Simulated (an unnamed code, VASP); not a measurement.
# Two plane-wave programs on CaB6

```
Ca B
1.0
     2.27645    1.31431    4.65300
    -2.27645    1.31431    4.65300
     0.00000   -2.62862    4.65300
Ca B
1 6
Direct
  0.00000 0.00000 0.00000
  0.06854 0.69470 0.69468
  0.69468 0.06854 0.69470
  0.69470 0.69468 0.06854
  0.30532 0.30530 0.93146
  0.30530 0.93146 0.30532
  0.93146 0.30532 0.30530
```

Alike in both runs: functional PBE; k mesh 4 × 4 × 4; occupations gaussian, width 0.2 eV; no spin polarisation.

The unnamed code relaxed the structure, and its values are those at the end. VASP's run is a single point on that final structure, the one shown.

|  | VASP | unnamed code |
| --- | --- | --- |
| version | VASP 6.6.1 | unnamed code |
| potentials or method | VASP PAW PBE potentials, release 64 (Ca_sv, B) | scalar-relativistic, plane waves, PAW |
| plane-wave cutoff (eV) | 500 | 420 |
| valence electrons in the cell | 28 | 28 |

|  | VASP | unnamed code | unnamed code less VASP |
| --- | --- | --- | --- |
| gap on the k mesh at the Fermi level (eV) | none | none | - |
| pressure (GPa) | 0.2 | 0.1 | -0.10 |
| rms of the force components (eV/Å) | 0.004 | 0.003 | -0.0013 |

A gap of «none» marks a metal or a gap that the smearing closes.

The k mesh is coarse, so the values compare programs but aren't converged.

Time and hardware:

- unnamed code: 25 s of wall time on 1 thread of an Intel Xeon at 2.3 GHz, started by `dft run input.yaml --threads 1 --pin off --max-ram 2560MiB --backend cpu --events-out ev --progress --plain --runs-dir out`.

Each run was timed once on a shared host, so it is rough. The unnamed code's time covers its whole relaxation, of 16 steps. The unnamed code was a development build. These times show the scale of the cost.
